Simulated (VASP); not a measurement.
Be4CuSi: single point with PBE

Crystal: Be4CuSi.

```xyz
6
Lattice="0.0000 3.0593 3.0593 3.0593 0.0000 3.0593 3.0593 3.0593 0.0000" Properties=species:S:1:pos:R:3 pbc="T T T"
Cu    1.4909    1.5622    1.5546
Si   -0.0180   -0.0273    0.0751
Be    3.8302    2.3025    2.2924
Be    3.8369    3.8513    3.7307
Be    2.3069    2.3028    3.8152
Be    2.3086    3.8179    2.2334
```

```yaml
Program: VASP 6.6.1
Task: single point
Functional: PBE
Potentials_or_basis: VASP PAW PBE potentials, release 64 (Cu, Si, Be)
Cutoff: 520 eV
k_mesh: 9 × 9 × 9
Occupations: methfessel-paxton, width 0.05 eV
Spin: no spin polarisation
```

```json
{
 "Pressure": "0.5 GPa",
 "Largest force": "0.541 eV/Å",
 "Band gap on the k mesh": "zero (an odd number of electrons rules out a gap without spin polarisation)"
}
```

Forces on the atoms (eV/Å):
```
Cu   0.154 -0.102 -0.163
Si   0.056  0.148 -0.414
Be   0.051 -0.252 -0.179
Be  -0.002  0.070  0.536
Be  -0.051  0.143 -0.014
Be  -0.209 -0.007  0.234
```

Stress tensor (GPa, compression positive):
```
 0.15 -0.45 -0.18
-0.45  0.29  0.14
-0.18  0.14  1.11
```

Levels at points of the mesh, in eV from the Fermi level:
| k point | band 9 | band 10 | band 11 | band 12 | band 13 | band 14 |
| --- | --- | --- | --- | --- | --- | --- |
| (0.00, 0.00, 0.00) | -2.32 | -2.22 | -0.94 | -0.46 | -0.25 | 0.04 |

Run time: 19 min on 1 thread of Intel Xeon 8259CL, with other jobs on the host, peak memory 0.51 GiB.
